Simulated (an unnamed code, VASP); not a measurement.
## One calculation of TiAl, two programs

File POSCAR:

```
TiAl
1.0
    2.7776009532      0.0000000000      0.0000000000
   -1.3888004766      2.4054729871      0.0000000000
    0.0000000000      0.0000000000      4.9849757086
Ti Al
1 1
Direct
    0.0000000000      0.0000000000      0.0000000000
    0.3333333333      0.6666666667      0.5000000000
```

Contents of INCAR.step1:

```
ALGO = Normal ; EDIFF = 1E-4
ENCUT = 520 ; GGA = PE
ISMEAR = 0 ; LASPH = True
LCHARG = False ; LREAL = False
LWAVE = True ; NBANDS = 14
NELM = 100 ; PREC = Accurate
SIGMA = 0.15
```

INCAR.step2

```
ALGO = Normal ; EDIFF = 1E-6
ENCUT = 520 ; ISIF = 2
ISMEAR = 0 ; ISTART = 1
LASPH = True ; LCHARG = False
LMIXTAU = True ; LREAL = False
LWAVE = False ; METAGGA = R2SCAN
NBANDS = 14 ; NELM = 100
PREC = Accurate ; SIGMA = 0.15
```

Contents of KPOINTS:

```
k-points
0
Gamma
  24 24 12
```

Input for the unnamed code:

```yaml
crystal:
  lattice:
    - [2.7776009532, 0.0, 0.0]
    - [-1.3888004766, 2.4054729871, 0.0]
    - [0.0, 0.0, 4.9849757086]
  atoms:
    - { symbol: Ti, position: [0.0, 0.0, 0.0] }
    - { symbol: Al, position: [0.3333333333, 0.6666666667, 0.5] }
basis:
  ecutwfc: 500
kpoints:
  mp_grid: { grid: [24, 24, 12] }
hamiltonian:
  xc: r2scan
scf:
  occupations: { method: gaussian, width: 0.15 }
output:
  forces: true
  stress: true
  eigenvalues: true
```

Alike in both runs: task single point; functional r2SCAN; k mesh 24 × 24 × 12; occupations gaussian, width 0.15 eV; no spin polarisation.

|  | VASP | unnamed code |
| --- | --- | --- |
| version | VASP 6.6.1 | unnamed code |
| potentials or method | VASP PAW PBE potentials, release 64 (Ti_sv, Al) | scalar-relativistic, plane waves, PAW |
| plane-wave cutoff (eV) | 520 | 500 |
| valence electrons in the cell | 15 | 15 |

```tsv
	VASP	unnamed code	unnamed code less VASP
gap on the k mesh at the Fermi level (eV)	none	none	-
pressure (GPa)	-1.1	-1.1	-0.08
traceless stress, the component that is largest in VASP (GPa)	-12.39	-12.40	-0.013
```

VASP's potentials were made for PBE, not for r2SCAN. A gap of «none» marks a metal or a gap that the smearing closes. The functional is the same, so the differences come from potentials, cutoffs and numerics.

Cost of the runs:

|  | unnamed code | VASP |
| --- | --- | --- |
| wall time | 16 s | not given |
| run on | 1 thread | 1 core |
| processor | Intel Xeon 6975P-C (Granite Rapids) | Intel Xeon 8259CL |
| launch command | `dft run input.yaml --threads 1 --pin off --max-ram 2560MiB --backend cpu --events-out ev --progress --plain --runs-dir out` | `mpirun -np 1 vasp_std > vasp.out` |

Each run was timed once on a host shared with other jobs, which can slow it. A time includes anything else that the run computed. The unnamed code was a development build. These times show the scale of the cost.
